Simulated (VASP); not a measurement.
# AlH2 (P6/mmm) in VASP: notebook

The runs below take AlH2 through single point, with PBE.

Everything below comes from runs of VASP 6.6.1. Logs are shortened: lines on timing, memory, paths and dates and some standing lists are left out, and cuts for length are marked.

## Step 1: The cell of the first run

The structure is hexagonal, space group P6/mmm (No. 191). The conventional cell has a = 5.934 Å, b = 5.934 Å, c = 2.696 Å, α = 90.00°, β = 90.00°, γ = 120.00°. Within 2.3 Å of Al (site symmetry -6m2) lie 3 H at 1.71 Å. Within 2.3 Å of H (site symmetry mmm) lie 2 Al at 1.71 Å. Within 3.7 Å of H (site symmetry 6/mmm) lie 14 H at 2.70 to 3.26 Å and 12 Al at 3.68 Å.

The cell was generated, and may not be a known phase.

## Step 2: Single point, PBE

File INCAR:

```
PREC = Accurate ; ENCUT = 500
EDIFF = 1E-6 ; ISMEAR = 0
SIGMA = 0.1 ; LREAL = F
LASPH = T ; NELM = 120
ALGO = Normal ; ISIF = 2
LWAVE = F ; LCHARG = T
GGA = PE ; LELF = T
LVHAR = T ; NBANDS = 14
GGA_COMPAT = F
```

File KPOINTS:

```
regular mesh
0
Gamma
  6 6 14
```

File POSCAR:

```
AlH2
1.0
    5.9338590187      0.0000000000      0.0000000000
   -2.9669295093      5.1388726527      0.0000000000
    0.0000000000      0.0000000000      2.6964079367
Al H
2 4
Direct
    0.3333333333      0.6666666667      0.0000000000
    0.6666666667      0.3333333333      0.0000000000
    0.5000000000      0.0000000000      0.0000000000
    0.0000000000      0.5000000000      0.0000000000
    0.5000000000      0.5000000000      0.0000000000
    0.0000000000      0.0000000000      0.5000000000
```

Potentials or basis: VASP PAW PBE potentials, release 64 (Al, H).

Run with:

```console
$ cat potpaw_PBE.64/Al/POTCAR potpaw_PBE.64/H/POTCAR > POTCAR
$ mpirun -np 1 vasp_std > vasp.out
```

OUTCAR:

```text
PREC = Accurate
   ENCUT = 500
   EDIFF = 1E-6
   ISMEAR = 0
   LREAL = F
   LASPH = T
   NELM = 120
   ISIF = 2
   GGA = PE

 ion  position               nearest neighbor table
   1  0.333  0.667  0.000-   4 1.71   3 1.71   5 1.71
   2  0.667  0.333  0.000-   4 1.71   3 1.71   5 1.71
   3  0.500  0.000  0.000-   1 1.71   2 1.71
   4  0.000  0.500  0.000-   1 1.71   2 1.71
   5  0.500  0.500  0.000-   1 1.71   2 1.71
   6  0.000  0.000  0.500-

  LATTYP: Found a hexagonal cell.
 ALAT       =     5.9338590187
 C/A-ratio  =     0.4544105157

  Lattice vectors:

 A1 = (   5.9338590187,   0.0000000000,   0.0000000000)
 A2 = (  -2.9669295093,   5.1388726527,   0.0000000000)
 A3 = (   0.0000000000,   0.0000000000,   2.6964079367)

Analysis of symmetry for initial positions (statically):
=====================================================================
 Subroutine PRICEL returns:
 Original cell was already a primitive cell.

 Routine SETGRP: Setting up the symmetry group for a
 hexagonal supercell.

 Subroutine GETGRP returns: Found 24 space group operations
 (whereof 24 operations were pure point group operations)
 out of a pool of 24 trial point group operations.

The static configuration has the point symmetry D_6h.

Analysis of symmetry for dynamics (positions and initial velocities):
=====================================================================
 Subroutine PRICEL returns:
 Original cell was already a primitive cell.

 Routine SETGRP: Setting up the symmetry group for a
 hexagonal supercell.

 Subroutine GETGRP returns: Found 24 space group operations
 (whereof 24 operations were pure point group operations)
 out of a pool of 24 trial point group operations.

The dynamic configuration has the point symmetry D_6h.

 Subroutine INISYM returns: Found 24 space group operations
 (whereof 24 operations are pure point group operations),
 and found     1 'primitive' translations

----------------------------------------------------------------------------------------

                                     Primitive cell

  volume of cell :      82.2225

  direct lattice vectors                    reciprocal lattice vectors
     5.933859019  0.000000000  0.000000000     0.168524395  0.097297605  0.000000000
    -2.966929509  5.138872653  0.000000000     0.000000000  0.194595209  0.000000000
     0.000000000  0.000000000  2.696407937     0.000000000  0.000000000  0.370863765

  length of vectors
     5.933859019  5.933859019  2.696407937     0.194595209  0.194595209  0.370863765

  position of ions in fractional coordinates (direct lattice)
     0.333333333  0.666666667  0.000000000
     0.666666667  0.333333333  0.000000000
     0.500000000  0.000000000  0.000000000
     0.000000000  0.500000000  0.000000000
     0.500000000  0.500000000  0.000000000
     0.000000000  0.000000000  0.500000000

  ion indices of the primitive-cell ions
   primitive index   ion index
                 1           1
                 2           2
                 3           3
                 4           4
                 5           5
                 6           6

----------------------------------------------------------------------------------------

 KPOINTS: regular mesh

Automatic generation of k-mesh.
 Grid dimensions read from file:
 generate k-points for:    6    6   14

 Generating k-lattice:

  Cartesian coordinates                     Fractional coordinates (reciprocal lattice)
     0.028087399  0.016216267  0.000000000     0.166666667  0.000000000  0.000000000
     0.000000000  0.032432535  0.000000000     0.000000000  0.166666667  0.000000000
     0.000000000  0.000000000  0.026490269     0.000000000  0.000000000  0.071428571

  Length of vectors
     0.032432535  0.032432535  0.026490269

  Shift w.r.t. Gamma in fractional coordinates (k-lattice)
     0.000000000  0.000000000  0.000000000

 Subroutine IBZKPT returns following result:
 ===========================================

 Found     56 irreducible k-points:

 Following reciprocal coordinates:
            Coordinates               Weight
  0.000000  0.000000  0.000000      1.000000
  0.166667  0.000000  0.000000      6.000000
  0.333333 -0.000000  0.000000      6.000000
  0.500000  0.000000  0.000000      3.000000
  0.166667  0.166667  0.000000      6.000000
  0.333333  0.166667  0.000000     12.000000
[... 16 lines left out ...]
  0.166667  0.000000  0.214286     12.000000
  0.333333 -0.000000  0.214286     12.000000
 [... further k-points ...]
   k-points           NKPTS =     56   k-points in BZ     NKDIM =     56   number of bands    NBANDS=     14
   number of dos      NEDOS =    301   number of ions     NIONS =      6
   total plane-waves  NPLWV =  46080
   dimension x,y,z NGX =    48 NGY =   48 NGZ =   20
   dimension x,y,z NGXF=    96 NGYF=   96 NGZF=   40
   ions per type =               2   4
   NGX,Y,Z   is equivalent  to a cutoff of  13.45, 13.45, 12.33 a.u.
   NGXF,Y,Z  is equivalent  to a cutoff of  26.90, 26.90, 24.66 a.u.
 SYSTEM =  unknown system
   PREC   = accura    normal or accurate (medium, high low for compatibility)
   ISTART =      0    job   : 0-new  1-cont  2-samecut
   ICHARG =      2    charge: 1-file 2-atom 10-const
   ISPIN  =      1    spin polarized calculation?
   LNONCOLLINEAR =      F non collinear calculations
   LSORBIT =      F    spin-orbit coupling
   LASPH  =      T    aspherical Exc in radial PAW
   ENCUT  =  500.0 eV  36.75 Ry    6.06 a.u.  10.82 10.82  4.92*2*pi/ulx,y,z
   NELM   =    120;   NELMIN=  2; NELMDL= -5     # of ELM steps
   EDIFF  = 0.1E-05   stopping-criterion for ELM
   LREAL  =      F    real-space projection
   EDIFFG = 0.1E-04   stopping-criterion for IOM
   NSW    =      0    number of steps for IOM
   IBRION =     -1    ionic relax: 0-MD 1-quasi-New 2-CG
   NFREE  =      0    steps in history (QN), initial steepest desc. (CG)
   ISIF   =      2    stress and relaxation
   ISYM   =      2    0-nonsym 1-usesym 2-fastsym
   POTIM  = 0.5000    time-step for ionic-motion
   TEBEG  =    0.0;   TEEND  =   0.0 temperature during run
   PSTRESS=    0.0 pullay stress
   NELECT =      10.0000    total number of electrons
   NUPDOWN=      -1.0000    fix difference up-down
   EMIN   =  10.00;   EMAX   =-10.00  energy-range for DOS
   EFERMI =   0.00;   METHOD = LEGACY
   ISMEAR =     0;   SIGMA  =   0.10  broadening in eV -4-tet -1-fermi 0-gaus
   EFERMI_NEDOS =   21; number of points for ismear=-14 and -15
   IALGO  =     38    algorithm
   IMIX   =      4    mixing-type and parameters
     AMIX     =   0.40;   BMIX     =  1.00
     AMIX_MAG =   1.60;   BMIX_MAG =  1.00
  volume/ion in A,a.u.               =      13.70        92.48
  Fermi-wavevector in a.u.,A,eV,Ry     =   0.811107  1.532769  8.951190  0.657894
  Thomas-Fermi vector in A             =   1.920405
   LORBIT       =      0    0 simple, 1 ext, 2 COOP (PROOUT), +10 PAW based schemes
   GGA     = PE    functional components
   LHFCALC =     F    Hartree Fock is set to
   AEXX    =    0.0000 exact exchange contribution
   IVDW    =     0    specifies the selected vdW correction
   LEPSILON=     F    determine dielectric tensor
   LRPA    =     F    only Hartree local field effects (RPA)
 non-spin polarized calculation
 Gauss-broadening in eV      SIGMA  =   0.10
  energy-cutoff  :      500.00
  volume of cell :       82.22
 maximum number of plane-waves:      2134
 NGX is ok and might be reduce to    48

 number of electron      10.0000000 magnetization

 number of electron       9.9999996 magnetization

 Free energy of the ion-electron system (eV)
  ---------------------------------------------------
  ext. energy  EPLUGINS =         0.00000000
  ---------------------------------------------------
  free energy    TOTEN  =       -17.25753649 eV

  energy without entropy =      -17.25255176  energy(sigma->0) =      -17.25504413

 E-fermi :   0.9587     XC(G=0):  -7.7112

 val. band max:        0.9468030973   @ k =   0.3333   0.3333   0.3571
 cond. band min:       1.0326107997   @ k =   0.3333   0.1667   0.3571
 fundamental gap:      0.0858077023
 Fermi energy:         0.9587491468

 k-point     1 :       0.0000    0.0000    0.0000
  band No.  band energies     occupation
      1      -8.0748      2.00000
      2      -4.5420      2.00000
      3      -4.5420      2.00000
      4      -3.0218      2.00000
      5      -0.2724      2.00000
      6       2.2683      0.00000
      7       2.2683      0.00000
      8       5.4457      0.00000
      9       9.2689      0.00000
     10       9.2689      0.00000
     11       9.5028      0.00000
     12       9.5028      0.00000
     13      12.1742      0.00000
     14      12.4347      0.00000

 k-point     2 :       0.1667    0.0000    0.0000
  band No.  band energies     occupation
      1      -7.9626      2.00000
      2      -5.1592      2.00000
      3      -4.5632      2.00000
      4      -2.2910      2.00000
      5      -0.4671      2.00000
      6       2.5336      0.00000
      7       2.5812      0.00000
      8       5.1287      0.00000
      9       7.7468      0.00000
     10       8.3109      0.00000
     11      10.5141      0.00000
     12      10.8990      0.00000
     13      11.5705      0.00000
     14      12.5268      0.00000
[... 343 lines left out ...]
      1      -7.1662      2.00000
      2      -4.4684      2.00000
      3      -3.9568      2.00000
      4      -1.4779      2.00000
      5       0.2108      2.00000
      6       2.8699      0.00000
      7       3.3960      0.00000
      8       3.9477      0.00000
      9       7.6014      0.00000
     10       8.0756      0.00000
     11       8.6798      0.00000
     12      10.0838      0.00000
     13      10.5121      0.00000
     14      11.4018      0.00000

 k-point    24 :       0.3333   -0.0000    0.2143
  band No.  band energies     occupation
      1      -6.8597      2.00000
      2      -5.2791      2.00000
      3      -3.9930      2.00000
      4      -0.5784      2.00000
      5       0.1634      2.00000
      6       2.4461      0.00000
      7       4.1241      0.00000
      8       4.9621      0.00000
      9       6.5556      0.00000
     10       6.6645      0.00000
     11       8.0194      0.00000
     12      10.3374      0.00000
     13      10.5386      0.00000
     14      10.9616      0.00000

 [... further k-points ...]

------------------------ aborting loop because EDIFF is reached ----------------------------------------

  FORCE on cell =-STRESS in cart. coord.  units (eV):
  Direction    XX          YY          ZZ          XY          YZ          ZX
  --------------------------------------------------------------------------------------
  -------------------------------------------------------------------------------------
  Total       -0.0832402     -0.0832402     -0.0690708     -0.0000000     -0.0000000      0.0000000
  in kB       -1.6220087     -1.6220087     -1.3459046     -0.0000000     -0.0000000      0.0000000
  external PRESSURE =      -1.5299740 kB  Pullay stress =       0.0000000 kB

 VOLUME and BASIS-vectors are now :
 -----------------------------------------------------------------------------
  energy-cutoff  :      500.00
  volume of cell :       82.22
      direct lattice vectors                 reciprocal lattice vectors
     5.933859019  0.000000000  0.000000000     0.168524395  0.097297605  0.000000000
    -2.966929509  5.138872653  0.000000000     0.000000000  0.194595209  0.000000000
     0.000000000  0.000000000  2.696407937     0.000000000  0.000000000  0.370863765

 POSITION                                       TOTAL-FORCE (eV/Angst)
 -----------------------------------------------------------------------------------
     -0.00000      3.42592      0.00000         0.000000      0.000000     -0.000000
      2.96693      1.71296      0.00000         0.000000      0.000000      0.000000
      2.96693      0.00000      0.00000         0.000000      0.000000     -0.000000
     -1.48346      2.56944      0.00000         0.000000      0.000000     -0.000000
      1.48346      2.56944      0.00000        -0.000000      0.000000     -0.000000
      0.00000      0.00000      1.34820         0.000000      0.000000     -0.000000
 -----------------------------------------------------------------------------------
    total drift:                               -0.000000      0.000000      0.000000

  FREE ENERGIE OF THE ION-ELECTRON SYSTEM (eV)
  ---------------------------------------------------
  free  energy   TOTEN  =       -17.2575364912 eV

  energy  without entropy=      -17.2525517594  energy(sigma->0) =      -17.25504413
```

Wall time 70 s (1 thread of Intel Xeon 8481C, shared host); peak memory 0.22 GiB.

Results:

```yaml
Free_energy: -17.2575 eV
Pressure: -0.2 GPa
Band_gap_on_the_k_mesh: zero (bands 5 and 6 overlap by 0.83 eV)
```

## Step 3: Single point, PBE

This run uses another cell than the first one, of 13.75 Å³/atom.

File INCAR:

```
SYSTEM = AlH2
PREC     = Accurate       ! precision mode
ENCUT    = 500            ! plane-wave cutoff, eV
EDIFF    = 1E-6           ! SCF threshold, eV
ISMEAR   = 0              ! smearing method
SIGMA    = 0.1            ! smearing width, eV
LREAL    = .False.        ! projectors in reciprocal space
LASPH    = .True.         ! aspherical terms in the spheres
NELM     = 120            ! most SCF steps
ALGO     = Normal         ! electronic algorithm
ISIF     = 2              ! what is computed and relaxed
LWAVE    = .False.        ! write WAVECAR
LCHARG   = .False.        ! write CHGCAR
GGA      = PE             ! functional
NBANDS   = 14             ! bands
GGA_COMPAT= .False.
```

File KPOINTS:

```
Automatic mesh
0
Gamma
  3 3 6
  0 0 0
```

Changes to POSCAR since step 2:

```diff
@@ -2,5 +2,5 @@
 1.0
-    5.9338590187      0.0000000000      0.0000000000
-   -2.9669295093      5.1388726527      0.0000000000
-    0.0000000000      0.0000000000      2.6964079367
+    5.9679189309      0.0000000000      0.0000000000
+   -2.9839594654      5.1683694019      0.0000000000
+    0.0000000000      0.0000000000      2.6750393213
 Al H
```

Potentials or basis: VASP PAW PBE potentials, release 64 (Al, H).

Run with:

```console
$ cat potpaw_PBE.64/Al/POTCAR potpaw_PBE.64/H/POTCAR > POTCAR
$ mpirun -np 1 vasp_std > vasp.out
```

Wall time 18 s (1 thread of Intel Xeon (Emerald Rapids), shared host); peak memory 0.19 GiB.

Results (log left out):

| Quantity | Value |
| --- | --- |
| Free energy | -17.1307 eV |
| Pressure | 0.2 GPa |
| Band gap on the k mesh | zero (bands 5 and 6 overlap by 0.82 eV) |

Stress tensor (GPa, compression positive):
```
 0.25  0.00  0.00
 0.00  0.25  0.00
 0.00  0.00 -0.04
```

Levels at points of the mesh, in eV from the Fermi level:
```
           k point  band 3  band 4  band 5  band 6  band 7  band 8
(0.00, 0.00, 0.00)   -5.51   -4.14   -1.15    1.26    1.26    4.36
(0.00, 0.00, 0.50)   -3.50   -2.03    0.30    1.25    1.37    4.64
```

Caveat: the k points lie up to 0.41 Å⁻¹ apart, too coarse for converged energies and pressures of a metal.

The gap in the log of VASP goes by the Fermi energy; the results here count the filled bands.